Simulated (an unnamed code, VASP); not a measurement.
**Se: VASP beside the unnamed code**

INCAR

```
SYSTEM = Se
ALGO = Normal
EDIFF = 1E-6
ENCUT = 520
ISIF = 2
ISMEAR = -1
LASPH = .TRUE.
LCHARG = .TRUE.
LELF = .TRUE.
LREAL = .FALSE.
LVHAR = .TRUE.
LWAVE = .FALSE.
NBANDS = 16
NELM = 60
PREC = Accurate
SIGMA = 0.03
```

Contents of KPOINTS:

```
k-points
0
G
  8 8 6
  0 0 0
```

The input POSCAR:

```
Se
1.0
    4.3551696776      0.0000000000      0.0000000000
   -2.1775848388      3.7716875786      0.0000000000
    0.0000000000      0.0000000000      5.0979335000
Se
3
Direct
    0.2170000000      0.0000000000      0.1666666667
    0.0000000000      0.2170000000      0.8333333333
    0.7830000000      0.7830000000      0.5000000000
```

Input for the unnamed code:

```yaml
crystal:
  lattice:
    - [4.3551696776, 0.0, 0.0]
    - [-2.1775848388, 3.7716875786, 0.0]
    - [0.0, 0.0, 5.0979335]
  atoms:
    - { symbol: Se, position: [0.217, 0.0, 0.1666666667] }
    - { symbol: Se, position: [0.0, 0.217, 0.8333333333] }
    - { symbol: Se, position: [0.783, 0.783, 0.5] }
kpoints:
  mp_grid: { grid: [8, 8, 6] }
  band_path:
    path:
      - [0.0, 0.0, 0.0]
      - [0.5, 0.0, 0.0]
      - [0.3333333333, 0.3333333333, 0.0]
      - [0.0, 0.0, 0.0]
      - [0.0, 0.0, 0.5]
      - [0.5, 0.0, 0.5]
      - [0.3333333333, 0.3333333333, 0.5]
      - [0.0, 0.0, 0.5]
      - [0.5, 0.0, 0.5]
    npoints: 5
scf:
  occupations: { method: fermi_dirac, width: 0.03 }
hamiltonian:
  xc: lda
  pseudopotentials: { kind: all_electron, lapw: { basis_error: 0.0005 } }
output:
  forces: true
  stress: true
  eigenvalues: true
```

Change from the starting cell: zz strain of +3 %.

Alike in both runs: task single point; functional LDA; k mesh 8 × 8 × 6; occupations fermi-dirac, width 0.03 eV; no spin polarisation.

|  | VASP | unnamed code |
| --- | --- | --- |
| version | VASP 6.6.1 | unnamed code |
| potentials or method | VASP PAW LDA potentials, release 64 (Se), cutoff 520 eV | all-electron LAPW, scalar-relativistic |

```csv
,VASP,unnamed code,unnamed code less VASP
pressure (GPa),-0.9,-1.1,-0.21
"traceless stress, the component that is largest in VASP (GPa)",-0.05,-0.16,-0.116
rms of the force components (eV/Å),0.327,0.296,-0.0310
```

LDA's correlation is that of Perdew and Zunger in VASP and of Perdew and Wang (1992) in the unnamed code. Atom by atom the forces differ by 0.031 eV/Å (rms over components). The unnamed code ran all-electron here, and VASP with PAW potentials.

Run times:

- unnamed code: 71 s of wall time on 1 thread of an Intel Xeon Platinum 8488C (Sapphire Rapids), started by `dft run input.yaml --threads 1 --pin off --max-ram 6144MiB --backend cpu --events-out ev --progress --plain --runs-dir out`.

Each time is that of a single run on a shared host, so it is rough. A time includes anything else that the run computed. The unnamed code was a development build. These times show the scale of the cost.
